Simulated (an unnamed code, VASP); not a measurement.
## Two plane-wave programs on MgZn2O3

Contents of POSCAR:

```
MgZn2O3
1.0
    3.0057061992      0.0000000000      0.0000000000
   -1.5028530996      2.6030179248      0.0000000000
    0.0000000000      0.0000000000      7.3429055976
Mg Zn O
1 2 3
Direct
    0.0000000000      0.0000000000      0.0000000000
    0.3333333333      0.6666666667      0.6682898340
    0.6666666667      0.3333333333      0.3317101660
    0.3333333333      0.6666666667      0.1613721611
    0.6666666667      0.3333333333      0.8386278389
    0.0000000000      0.0000000000      0.5000000000
```

File INCAR.step1:

```
SYSTEM = MgZn2O3
PREC = Accurate
ENCUT = 920
ISMEAR = 0
SIGMA = 0.01
LREAL = .False.
LASPH = .True.
NELM = 120
NBANDS = 35
GGA = PE
ALGO = Normal
EDIFF = 1E-5
LWAVE = .True.
LCHARG = .False.
GGA_COMPAT = .False.
```

Contents of INCAR.step2:

```
SYSTEM = MgZn2O3
PREC = Accurate
ENCUT = 920
EDIFF = 1E-6
ISMEAR = 0
SIGMA = 0.01
LREAL = .False.
LASPH = .True.
NELM = 120
ALGO = Normal
ISIF = 2
LWAVE = .False.
LCHARG = .True.
METAGGA = R2SCAN
LMIXTAU = .True.
LELF = .True.
LVHAR = .True.
NBANDS = 35
ISTART = 1
GGA_COMPAT = .False.
```

The input KPOINTS:

```
Automatic mesh
0
Gamma
  6 6 2
  0 0 0
```

Input for the unnamed code:

```yaml
crystal:
  lattice:
    - [3.0057061992, 0.0, 0.0]
    - [-1.5028530996, 2.6030179248, 0.0]
    - [0.0, 0.0, 7.3429055976]
  atoms:
    - { symbol: Mg, position: [0.0, 0.0, 0.0] }
    - { symbol: Zn, position: [0.3333333333, 0.6666666667, 0.668289834] }
    - { symbol: Zn, position: [0.6666666667, 0.3333333333, 0.331710166] }
    - { symbol: O, position: [0.3333333333, 0.6666666667, 0.1613721611] }
    - { symbol: O, position: [0.6666666667, 0.3333333333, 0.8386278389] }
    - { symbol: O, position: [0.0, 0.0, 0.5] }
kpoints:
  mp_grid: { grid: [6, 6, 2] }
hamiltonian:
  xc: r2scan
scf:
  occupations: { method: fixed }
  n_extra_bands: 5
output:
  forces: true
  stress: true
  eigenvalues: true
  write_density: true
  write_potential: true
  elf: true
  volumetric_format: npy
```

Alike in both runs: task single point; functional r2SCAN; k mesh 6 × 6 × 2; no spin polarisation.

```csv
,VASP,unnamed code
version,VASP 6.6.1,unnamed code
potentials or method,"VASP PAW PBE potentials, release 64 (Mg_sv, Zn, O)","plane waves, PAW"
plane-wave cutoff (eV),920,500
occupations,"gaussian, width 0.01 eV",fixed
valence electrons in the cell,52,52
```

The unnamed code gave:

* gap on the k mesh at the Fermi level (eV): 2.62
* pressure (GPa): 0.0
* traceless stress, the component that is largest in VASP (GPa): -0.05
* rms of the force components (eV/Å): 0.001

Question: Which values does VASP return?

Answer: gap on the k mesh at the Fermi level (eV): 2.61; pressure (GPa): 1.2; traceless stress, the component that is largest in VASP (GPa): -0.09; rms of the force components (eV/Å): 0.014.

VASP's potentials were made for PBE, not for r2SCAN. Atom by atom the forces differ by 0.013 eV/Å (rms over components).

The k mesh is coarse, so the values compare programs but aren't converged.

Time and hardware:

|  | unnamed code | VASP |
| --- | --- | --- |
| wall time | 1.2 s | not given |
| run on | 4 threads | 1 core |
| processor | Intel Xeon 6975P-C (Granite Rapids) | Intel Xeon 6975P-C (Granite Rapids) |
| launch command | `dft run input.yaml --threads 4 --pin off --max-ram 4608MiB --backend cpu --events-out ev --progress --plain --runs-dir out` | `mpirun -np 1 vasp_std > vasp.out` |

Each time is that of a single run on a shared host, so it is rough. A run may also have computed things that aren't shown. The unnamed code was a development build. These times show the scale of the cost.
